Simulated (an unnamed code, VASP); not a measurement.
Li2SnHgTe4 in VASP and in the unnamed code

File INCAR:

```
SYSTEM = Li2SnHgTe4
PREC = Accurate ; ENCUT = 520
EDIFF = 1E-6 ; ISMEAR = 0
SIGMA = 0.01 ; LREAL = .FALSE.
LASPH = .TRUE. ; NELM = 80
ALGO = Normal ; ISIF = 2
LWAVE = .FALSE. ; LCHARG = .FALSE.
GGA = PE ; NBANDS = 38
```

File KPOINTS:

```
Automatic mesh
0
G
  4 4 4
  0 0 0
```

Contents of POSCAR:

```
Li2SnHgTe4
1.0
   -3.3223757853      3.3223757853      6.5449707771
    3.3223757853     -3.3223757853      6.5449707771
    3.3223757853      3.3223757853     -6.5449707771
Li Hg Sn Te
2 1 1 4
Direct
    0.0000000000      0.0000000000      0.0000000000
    0.7500000000      0.2500000000      0.5000000000
    0.2500000000      0.7500000000      0.5000000000
    0.5000000000      0.5000000000      0.0000000000
    0.1179659189      0.6171972841      0.9845146434
    0.3828027159      0.3673173594      0.5007686348
    0.6326826406      0.1334512754      0.0154853566
    0.8665487246      0.8820340811      0.4992313652
```

Input for the unnamed code:

```yaml
crystal:
  lattice:
    - [-3.3223757853, 3.3223757853, 6.5449707771]
    - [3.3223757853, -3.3223757853, 6.5449707771]
    - [3.3223757853, 3.3223757853, -6.5449707771]
  atoms:
    - { symbol: Li, position: [0.0, 0.0, 0.0] }
    - { symbol: Li, position: [0.75, 0.25, 0.5] }
    - { symbol: Hg, position: [0.25, 0.75, 0.5] }
    - { symbol: Sn, position: [0.5, 0.5, 0.0] }
    - { symbol: Te, position: [0.1179659189, 0.6171972841, 0.9845146434] }
    - { symbol: Te, position: [0.3828027159, 0.3673173594, 0.5007686348] }
    - { symbol: Te, position: [0.6326826406, 0.1334512754, 0.0154853566] }
    - { symbol: Te, position: [0.8665487246, 0.8820340811, 0.4992313652] }
kpoints:
  mp_grid: { grid: [4, 4, 4] }
hamiltonian:
  xc: pbe
scf:
  occupations: { method: fixed }
  n_extra_bands: 6
output:
  forces: true
  stress: true
  eigenvalues: true
```

Alike in both runs: task single point; functional PBE; k mesh 4 × 4 × 4; no spin polarisation.

```csv
,VASP,unnamed code
version,VASP 6.6.1,unnamed code
potentials or method,"VASP PAW PBE potentials, release 64 (Li_sv, Hg, Sn_d, Te)","plane waves, PAW"
plane-wave cutoff (eV),520,420
occupations,"gaussian, width 0.01 eV",fixed
valence electrons in the cell,56,104
```

```csv
,VASP,unnamed code,unnamed code less VASP
gap on the k mesh at the Fermi level (eV),0.78,0.78,+0.004
rms of the force components (eV/Å),0.092,0.093,+0.0015
```

Atom by atom the forces differ by 0.003 eV/Å (rms over components). VASP's potentials hold 56 valence electrons a cell and the unnamed code's 104, so a difference there can come from the potentials and not from the codes.

Spin-orbit coupling is off throughout. Noted on VASP's run: the cutoff is under 1.25 times that of the potentials, so the pressure is a little rough.

Cost of the runs:

|  | VASP | unnamed code |
| --- | --- | --- |
| wall time | not given | 9.3 s |
| run on | 1 core | 2 threads |
| processor | Intel Xeon Platinum 8488C (Sapphire Rapids) | Arm Neoverse V2 |
| launch command | `mpirun -np 1 vasp_std > vasp.out` | `dft run input.yaml --threads 2 --pin off --max-ram 3686MiB --backend cpu --events-out ev --progress --plain --runs-dir out` |

Each time is that of a single run on a host shared with other jobs, which can slow it. A run may also have computed things that aren't shown. The unnamed code was a development build.
